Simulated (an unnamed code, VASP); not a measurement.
**One calculation of Zn5CdS6, two programs**

```
Zn Cd S
1.0
     6.76009    0.00000    0.00000
    -3.38005    5.85441    0.00000
     0.00000    0.00000    6.38322
Zn Cd S
5 1 6
Direct
  0.66054 0.00000 0.99959
  0.33946 0.33946 0.99959
  0.00000 0.66054 0.99959
  0.66667 0.33333 0.50011
  0.33333 0.66667 0.50011
  0.00000 0.00000 0.50095
  0.64519 0.00000 0.36908
  0.35481 0.35481 0.36908
  0.00000 0.64519 0.36908
  0.00000 0.00000 0.90100
  0.66667 0.33333 0.87090
  0.33333 0.66667 0.87090
```

Alike in both runs: functional PBE; k mesh 3 × 3 × 4; occupations gaussian, width 0.1 eV; no spin polarisation.

The unnamed code relaxed the structure, and its values are those at the end. VASP's run is a single point on that final structure, the one shown.

|  | VASP | unnamed code |
| --- | --- | --- |
| version | VASP 6.6.1 | unnamed code |
| potentials or method | VASP PAW PBE potentials, release 64 (Zn, Cd, S) | scalar-relativistic, plane waves, PAW |
| plane-wave cutoff (eV) | 520 | 420 |
| valence electrons in the cell | 108 | 116 |

|  | VASP | unnamed code | unnamed code less VASP |
| --- | --- | --- | --- |
| gap on the k mesh at the Fermi level (eV) | 1.84 | 1.84 | -0.004 |
| least direct gap on the mesh (eV) | 1.84 | 1.84 | -0.004 |
| pressure (GPa) | 0.2 | 0.0 | -0.18 |
| rms of the force components (eV/Å) | 0.009 | 0.009 | +0.0007 |

The functional is the same, so the differences come from potentials, cutoffs and numerics. VASP's potentials hold 108 valence electrons a cell and the unnamed code's 116, so a difference there can come from the potentials and not from the codes.

Run times:

|  | unnamed code | VASP |
| --- | --- | --- |
| wall time | 183 s | not given |
| run on | 1 thread | 1 core |
| processor | Intel Xeon at 2.5 GHz (Skylake/Cascade Lake) | Intel Xeon Platinum 8259CL (Skylake/Cascade Lake) |
| launch command | `dft run input.yaml --threads 1 --pin off --max-ram 2560MiB --backend cpu --events-out ev --progress --plain --runs-dir out` | `mpirun -np 1 vasp_std > vasp.out` |

Each run was timed once on a shared host, so it is rough. The unnamed code's time covers its whole relaxation, of 5 steps. The unnamed code was a development build. These times show the scale of the cost.
